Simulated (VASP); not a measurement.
Wanted: the native input for a VASP 6.6.1 run.

- Task: single point
- Functional: PBE
- Potentials or basis: VASP PAW PBE potentials, release 64 (Nd_3, S), 4f in core
- Cutoff: 500 eV
- k mesh: 4 × 4 × 4
- Occupations: gaussian, width 0.1 eV
- Spin: no spin polarisation
- Dipole correction: no
- Mended: yes
- Further INCAR settings: ALGO = Normal; EDIFF = 1e-06; NBANDS = 33

The structure of Nd4S lies in POSCAR:

```
Nd4S
1.0
    4.9660874300      0.0000000000      0.0000000000
    0.0000000000      4.9660874300      0.0000000000
    0.0000000000      0.0000000000      4.9660874300
Nd S
4 1
Direct
    0.0000000000      0.5000000000      0.5000000000
    0.5000000000      0.5000000000      0.0000000000
    0.5000000000      0.0000000000      0.5000000000
    0.0000000000      0.0000000000      0.0000000000
    0.5000000000      0.5000000000      0.5000000000
```

The cell was built from a structure type or drawn by symmetry, and may not be a known phase.

One way to write it, as run:

INCAR

```
ALGO = Normal ; EDIFF = 1E-6
ENCUT = 500 ; GGA = PE
GGA_COMPAT = False ; ISIF = 2
ISMEAR = 0 ; LASPH = True
LCHARG = True ; LELF = True
LMAXMIX = 6 ; LREAL = False
LVHAR = True ; LWAVE = False
NBANDS = 33 ; NELM = 200
PREC = Accurate ; SIGMA = 0.1
```

KPOINTS

```
k-points
0
Gamma
  4 4 4
```

Potentials or basis: VASP PAW PBE potentials, release 64 (Nd_3, S), 4f in core.

The run is started by

```sh
$ cat potpaw_PBE.64/Nd_3/POTCAR potpaw_PBE.64/S/POTCAR > POTCAR
$ mpirun -np 1 vasp_std > vasp.out
```

It gave:

```
Pressure               : 28.5 GPa
Band gap on the k mesh : zero (bands 25 and 26 overlap by 3.50 eV)
```

Caveat: the cell stands under pressure; spin-orbit coupling is left out, which moves the levels of the heavy elements; the 4f electrons are frozen in the core, so they carry no moment and show no levels; the run has no spin polarisation.

It took 15 s on 1 thread of Intel(R) Xeon(R) 6975P-C (Granite Rapids), on a shared host, peak memory 0.21 GiB.
